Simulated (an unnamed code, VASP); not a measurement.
**Two plane-wave programs on BN**

```xyz
4
Lattice="2.5697 0.0000 0.0000 -1.2848 2.2254 0.0000 0.0000 0.0000 6.0906" Properties=species:S:1:pos:R:3 pbc="T T T"
B     0.0000    1.4836    1.5227
B     1.2848    0.7418    4.5680
N     0.0000    1.4836    4.5680
N     1.2848    0.7418    1.5227
```

Alike in both runs: task single point; functional LDA; k mesh 12 × 12 × 4; occupations gaussian, width 0.05 eV; no spin polarisation.

```csv
,VASP,unnamed code
version,VASP 6.6.1,unnamed code
potentials or method,"VASP PAW LDA potentials, release 64 (B, N), cutoff 520 eV","scalar-relativistic, plane waves, PAW"
valence electrons in the cell,16,16
```

|  | VASP | unnamed code | unnamed code less VASP |
| --- | --- | --- | --- |
| gap on the k mesh at the Fermi level (eV) | 3.80 | 3.81 | +0.010 |
| least direct gap on the mesh (eV) | 4.05 | 4.06 | +0.010 |
| pressure (GPa) | -21.1 | -21.6 | -0.55 |
| traceless stress, the component that is largest in VASP (GPa) | 23.02 | 23.73 | +0.715 |

LDA's correlation is that of Perdew and Zunger in VASP and of Perdew and Wang (1992) in the unnamed code.

Time and hardware:

- unnamed code: 1.4 s of wall time on 1 thread of an Intel Xeon 6975P-C (Granite Rapids), started by `dft run input.yaml --threads 1 --pin off --max-ram 2048MiB --backend cpu --events-out ev --progress --plain --runs-dir out`.

Each time is that of a single run on a host shared with other jobs, which can slow it. A time includes anything else that the run computed. The unnamed code was a development build.
